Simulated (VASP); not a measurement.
# LiNbO3 (P1) in VASP: single point with LDA

Aim: the single point of LiNbO3 with LDA.

Everything below comes from runs of VASP 6.6.1. Logs are shortened: lines on timing, memory, paths and dates and some standing lists are left out, and cuts for length are marked.

**1. The cell of the first run**

The typed cell holds 10 atoms: a = 5.493 Å, b = 5.493 Å, c = 5.493 Å, α = 55.86°, β = 55.86°, γ = 55.86°.

**2. Single point, LDA (atom 5 (O) moved -0.080 Å along Cartesian [0 1 0])**

Contents of INCAR:

```
SYSTEM = LiNbO3
ALGO = Normal ; EDIFF = 1E-6
ENCUT = 520 ; ISIF = 2
ISMEAR = 0 ; LASPH = .TRUE.
LCHARG = .FALSE. ; LREAL = .FALSE.
LWAVE = .FALSE. ; NBANDS = 45
NELM = 80 ; PREC = Accurate
SIGMA = 0.05
```

Contents of KPOINTS:

```
k-points
0
G
  6 6 6
  0 0 0
```

Contents of POSCAR:

```
LiNbO3
1.0
    2.5728411514      1.4854305313      4.6197926500
   -2.5728411514      1.4854305313      4.6197926500
    0.0000000000     -2.9708610626      4.6197926500
Li Nb O
2 2 6
Direct
    0.3567148649      0.3567148649      0.3567148649
    0.6432851351      0.6432851351      0.6432851351
    0.1441165908      0.1441165908      0.1441165908
    0.8558834092      0.8558834092      0.8558834092
    0.5512396645      0.9474276444      0.2379662621
    0.2200141155      0.5602157378      0.9564037177
    0.9564037177      0.2200141155      0.5602157378
    0.4397842622      0.0435962823      0.7799858845
    0.7799858845      0.4397842622      0.0435962823
    0.0435962823      0.7799858845      0.4397842622
```

Potentials or basis: VASP PAW LDA potentials, release 64 (Li_sv, Nb_sv, O).

Started as:

```bash
$ cat potpaw_LDA.64/Li_sv/POTCAR potpaw_LDA.64/Nb_sv/POTCAR potpaw_LDA.64/O/POTCAR > POTCAR
$ mpirun -np 1 vasp_std > vasp.out
```

OUTCAR:

```text
SYSTEM = LiNbO3
   EDIFF = 1E-6
   ENCUT = 520
   ISIF = 2
   ISMEAR = 0
   LASPH = .TRUE.
   LREAL = .FALSE.
   NELM = 80
   PREC = Accurate

 ion  position               nearest neighbor table
   1  0.357  0.357  0.357-   9 2.10   8 2.10  10 2.10   5 2.19   7 2.19   6 2.19
   2  0.643  0.643  0.643-   5 2.04   6 2.10   7 2.10  10 2.19   9 2.19   8 2.19
   3  0.144  0.144  0.144-  10 1.88   8 1.88   9 1.88   5 2.10   7 2.10   6 2.10   4 3.04   4 3.04
                             4 3.04
   4  0.856  0.856  0.856-   7 1.88   6 1.88   5 1.94  10 2.10   9 2.10   8 2.10   3 3.04   3 3.04
                             3 3.04
   5  0.551  0.947  0.238-   4 1.94   2 2.04   3 2.10   1 2.19
   6  0.220  0.560  0.956-   4 1.88   2 2.10   3 2.10   1 2.19
   7  0.956  0.220  0.560-   4 1.88   2 2.10   3 2.10   1 2.19
   8  0.440  0.044  0.780-   3 1.88   1 2.10   4 2.10   2 2.19
   9  0.780  0.440  0.044-   3 1.88   1 2.10   4 2.10   2 2.19
  10  0.044  0.780  0.440-   3 1.88   1 2.10   4 2.10   2 2.19

  LATTYP: Found a trigonal (rhomboedric) cell.
 ALAT       =     5.4925858739
 COS(alpha) =     0.5611640167

  Lattice vectors:

 A1 = (   2.5728411514,   1.4854305313,   4.6197926500)
 A2 = (  -2.5728411514,   1.4854305313,   4.6197926500)
 A3 = (   0.0000000000,  -2.9708610626,   4.6197926500)

Analysis of symmetry for initial positions (statically):
=====================================================================
 Subroutine PRICEL returns:
 Original cell was already a primitive cell.

 Routine SETGRP: Setting up the symmetry group for a
 trigonal (rhombohedral) supercell.

 Subroutine GETGRP returns: Found  1 space group operations
 (whereof  1 operations were pure point group operations)
 out of a pool of 12 trial point group operations.

The static configuration has the point symmetry C_1 .

Analysis of symmetry for dynamics (positions and initial velocities):
=====================================================================
 Subroutine PRICEL returns:
 Original cell was already a primitive cell.

 Routine SETGRP: Setting up the symmetry group for a
 trigonal (rhombohedral) supercell.

 Subroutine GETGRP returns: Found  1 space group operations
 (whereof  1 operations were pure point group operations)
 out of a pool of 12 trial point group operations.

The dynamic configuration has the point symmetry C_1 .

 Subroutine INISYM returns: Found  1 space group operations
 (whereof  1 operations are pure point group operations),
 and found     1 'primitive' translations

----------------------------------------------------------------------------------------

                                     Primitive cell

  volume of cell :     105.9349

  direct lattice vectors                    reciprocal lattice vectors
     2.572841151  1.485430531  4.619792650     0.194337688  0.112200916  0.072153310
    -2.572841151  1.485430531  4.619792650    -0.194337688  0.112200916  0.072153310
     0.000000000 -2.970861063  4.619792650     0.000000000 -0.224401833  0.072153310

  length of vectors
     5.492585874  5.492585874  5.492585874     0.235716530  0.235716530  0.235716530

  position of ions in fractional coordinates (direct lattice)
     0.356714865  0.356714865  0.356714865
     0.643285135  0.643285135  0.643285135
     0.144116591  0.144116591  0.144116591
     0.855883409  0.855883409  0.855883409
     0.551239665  0.947427644  0.237966262
     0.220014115  0.560215738  0.956403718
     0.956403718  0.220014115  0.560215738
     0.439784262  0.043596282  0.779985885
     0.779985885  0.439784262  0.043596282
     0.043596282  0.779985885  0.439784262

  ion indices of the primitive-cell ions
   primitive index   ion index
                 1           1
                 2           2
                 3           3
                 4           4
                 5           5
                 6           6
                 7           7
                 8           8
                 9           9
                10          10

----------------------------------------------------------------------------------------

 KPOINTS: k-points

Automatic generation of k-mesh.
 Grid dimensions read from file:
 generate k-points for:    6    6    6

 Generating k-lattice:

  Cartesian coordinates                     Fractional coordinates (reciprocal lattice)
     0.032389615  0.018700153  0.012025552     0.166666667 -0.000000000  0.000000000
    -0.032389615  0.018700153  0.012025552    -0.000000000  0.166666667  0.000000000
     0.000000000 -0.037400305  0.012025552     0.000000000  0.000000000  0.166666667

  Length of vectors
     0.039286088  0.039286088  0.039286088

  Shift w.r.t. Gamma in fractional coordinates (k-lattice)
     0.000000000  0.000000000  0.000000000

 Subroutine IBZKPT returns following result:
 ===========================================

 Found    112 irreducible k-points:

 Following reciprocal coordinates:
            Coordinates               Weight
  0.000000  0.000000  0.000000      1.000000
  0.166667 -0.000000  0.000000      2.000000
 -0.000000  0.166667  0.000000      2.000000
  0.000000  0.000000  0.166667      2.000000
  0.333333  0.000000  0.000000      2.000000
  0.000000  0.333333  0.000000      2.000000
[... 16 lines left out ...]
 -0.166667  0.500000  0.000000      2.000000
  0.166667  0.000000  0.500000      2.000000
 [... further k-points ...]
   k-points           NKPTS =    112   k-points in BZ     NKDIM =    112   number of bands    NBANDS=     45
   number of dos      NEDOS =    301   number of ions     NIONS =     10
   total plane-waves  NPLWV =  74088
   dimension x,y,z NGX =    42 NGY =   42 NGZ =   42
   dimension x,y,z NGXF=    84 NGYF=   84 NGZF=   84
   ions per type =               2   2   6
   NGX,Y,Z   is equivalent  to a cutoff of  12.71, 12.71, 12.71 a.u.
   NGXF,Y,Z  is equivalent  to a cutoff of  25.42, 25.42, 25.42 a.u.
 SYSTEM =  LiNbO3
   PREC   = accura    normal or accurate (medium, high low for compatibility)
   ISTART =      0    job   : 0-new  1-cont  2-samecut
   ICHARG =      2    charge: 1-file 2-atom 10-const
   ISPIN  =      1    spin polarized calculation?
   LNONCOLLINEAR =      F non collinear calculations
   LSORBIT =      F    spin-orbit coupling
   LASPH  =      T    aspherical Exc in radial PAW
   ENCUT  =  520.0 eV  38.22 Ry    6.18 a.u.  10.21 10.21 10.21*2*pi/ulx,y,z
   NELM   =     80;   NELMIN=  2; NELMDL= -5     # of ELM steps
   EDIFF  = 0.1E-05   stopping-criterion for ELM
   LREAL  =      F    real-space projection
   EDIFFG = 0.1E-04   stopping-criterion for IOM
   NSW    =      0    number of steps for IOM
   IBRION =     -1    ionic relax: 0-MD 1-quasi-New 2-CG
   NFREE  =      0    steps in history (QN), initial steepest desc. (CG)
   ISIF   =      2    stress and relaxation
   ISYM   =      2    0-nonsym 1-usesym 2-fastsym
   POTIM  = 0.5000    time-step for ionic-motion
   TEBEG  =    0.0;   TEEND  =   0.0 temperature during run
   PSTRESS=    0.0 pullay stress
   NELECT =      68.0000    total number of electrons
   NUPDOWN=      -1.0000    fix difference up-down
   EMIN   =  10.00;   EMAX   =-10.00  energy-range for DOS
   EFERMI =   0.00;   METHOD = LEGACY
   ISMEAR =     0;   SIGMA  =   0.05  broadening in eV -4-tet -1-fermi 0-gaus
   EFERMI_NEDOS =   21; number of points for ismear=-14 and -15
   IALGO  =     38    algorithm
   IMIX   =      4    mixing-type and parameters
     AMIX     =   0.40;   BMIX     =  1.00
     AMIX_MAG =   1.60;   BMIX_MAG =  1.00
  volume/ion in A,a.u.               =      10.59        71.49
  Fermi-wavevector in a.u.,A,eV,Ry     =   1.412206  2.668683 27.134458  1.994326
  Thomas-Fermi vector in A             =   2.533979
   LORBIT       =      0    0 simple, 1 ext, 2 COOP (PROOUT), +10 PAW based schemes
   GGA     = CA    functional components
   LHFCALC =     F    Hartree Fock is set to
   AEXX    =    0.0000 exact exchange contribution
   IVDW    =     0    specifies the selected vdW correction
   LEPSILON=     F    determine dielectric tensor
   LRPA    =     F    only Hartree local field effects (RPA)
 non-spin polarized calculation
 Gauss-broadening in eV      SIGMA  =   0.05
  energy-cutoff  :      520.00
  volume of cell :      105.93
 maximum number of plane-waves:      2892
 NGX is ok and might be reduce to    42
   NGX = 21   NGY = 21   NGZ = 21

 number of electron      67.9999996 magnetization

 Free energy of the ion-electron system (eV)
  ---------------------------------------------------
  ext. energy  EPLUGINS =         0.00000000
  ---------------------------------------------------
  free energy    TOTEN  =       -87.13717083 eV

  energy without entropy =      -87.13717083  energy(sigma->0) =      -87.13717083

 E-fermi :   3.5040     XC(G=0): -11.3104

 val. band max:        3.1911842685   @ k =  -0.3333  -0.3333   0.1667
 cond. band min:       7.0166175035   @ k =  -0.3333   0.5000   0.0000
 fundamental gap:      3.8254332350
 Fermi energy:         3.5040101334

 k-point     1 :       0.0000    0.0000    0.0000
  band No.  band energies     occupation
      1     -50.5005      2.00000
      2     -50.3623      2.00000
      3     -37.9951      2.00000
      4     -37.9132      2.00000
      5     -27.2319      2.00000
      6     -27.1864      2.00000
[... 37 lines left out ...]
     44      12.0059      0.00000
     45      12.0983      0.00000

 k-point     2 :       0.1667   -0.0000    0.0000
  band No.  band energies     occupation
      1     -50.4962      2.00000
      2     -50.3666      2.00000
      3     -37.9949      2.00000
      4     -37.9134      2.00000
      5     -27.2435      2.00000
      6     -27.1722      2.00000
[... 37 lines left out ...]
     44      12.0101      0.00000
     45      12.1244      0.00000

 k-point     3 :      -0.0000    0.1667    0.0000
  band No.  band energies     occupation
      1     -50.4962      2.00000
      2     -50.3667      2.00000
      3     -37.9949      2.00000
      4     -37.9134      2.00000
      5     -27.2165      2.00000
      6     -27.1993      2.00000
[... 997 lines left out ...]
     44      12.2583      0.00000
     45      13.2034      0.00000

 k-point    24 :       0.1667    0.0000    0.5000
  band No.  band energies     occupation
      1     -50.4810      2.00000
      2     -50.3821      2.00000
      3     -37.9945      2.00000
      4     -37.9138      2.00000
      5     -27.2709      2.00000
      6     -27.0910      2.00000
[... 37 lines left out ...]
     44      12.1408      0.00000
     45      12.9164      0.00000

 [... further k-points ...]
[... 5 lines left out ...]
  --------------------------------------------------------------------------------------
  -------------------------------------------------------------------------------------
  Total       -0.4278462     -1.1969193     -0.6846323     -0.4009696      0.8339725      0.3001663
  in kB       -6.4708188    -18.1024100    -10.3544947     -6.0643316     12.6131411      4.5397666
  external PRESSURE =     -11.6425745 kB  Pullay stress =       0.0000000 kB

 VOLUME and BASIS-vectors are now :
 -----------------------------------------------------------------------------
  energy-cutoff  :      520.00
  volume of cell :      105.93
      direct lattice vectors                 reciprocal lattice vectors
     2.572841151  1.485430531  4.619792650     0.194337688  0.112200916  0.072153310
    -2.572841151  1.485430531  4.619792650    -0.194337688  0.112200916  0.072153310
     0.000000000 -2.970861063  4.619792650     0.000000000 -0.224401833  0.072153310

 POSITION                                       TOTAL-FORCE (eV/Angst)
 -----------------------------------------------------------------------------------
      0.00000      0.00000      4.94385         0.032430     -0.011483     -0.012418
      0.00000      0.00000      8.91553        -0.020089      0.010552     -0.014651
      0.00000      0.00000      1.99737         0.199908     -0.103177      0.138750
      0.00000      0.00000     11.86201        -0.403371     -0.575143      0.254076
     -1.01933      1.51920      8.02289         0.409946      1.068426     -0.467417
     -0.87528     -1.68237      8.02289        -0.040882     -0.005621      0.005487
      1.89461      0.08316      8.02289        -0.083342     -0.213015     -0.011664
      1.01933     -1.59920      5.83649         0.045561      0.004149      0.134214
      0.87528      1.68237      5.83649        -0.105287      0.030325     -0.040735
     -1.89461     -0.08316      5.83649        -0.034874     -0.205015      0.014358
 -----------------------------------------------------------------------------------
    total drift:                               -0.000207      0.000200      0.000890

  FREE ENERGIE OF THE ION-ELECTRON SYSTEM (eV)
  ---------------------------------------------------
  free  energy   TOTEN  =       -87.1371708269 eV

  energy  without entropy=      -87.1371708269  energy(sigma->0) =      -87.13717083
```

Wall time 14 min (1 thread of Intel Xeon Platinum 8488C (Sapphire Rapids), shared host); peak memory 0.5 GiB.

What came out:

| Quantity | Value |
| --- | --- |
| Free energy | -87.1372 eV |
| Largest force | 1.236 eV/Å |
| Band gap on the k mesh | 3.83 eV (least direct gap 3.84 eV) |

Forces in eV/Å, atoms in the order of the input:
```
Li   0.032 -0.011 -0.012
Li  -0.020  0.011 -0.015
Nb   0.200 -0.103  0.139
Nb  -0.403 -0.575  0.254
O    0.410  1.068 -0.467
O   -0.041 -0.006  0.005
O   -0.083 -0.213 -0.012
O    0.046  0.004  0.134
O   -0.105  0.030 -0.041
O   -0.035 -0.205  0.014
```

Caveat: the cell differs from its parent crystal (atom 5 (O) moved -0.080 Å along Cartesian [0 1 0]); the cutoff is under 1.25 times the usual one of these potentials, so pressure, stress and relaxed cells hold a basis-set (Pulay) error; forces of over 1 eV/Å act on the atoms, so gaps and moduli don't describe the material at rest. A k mesh can miss the band edges.
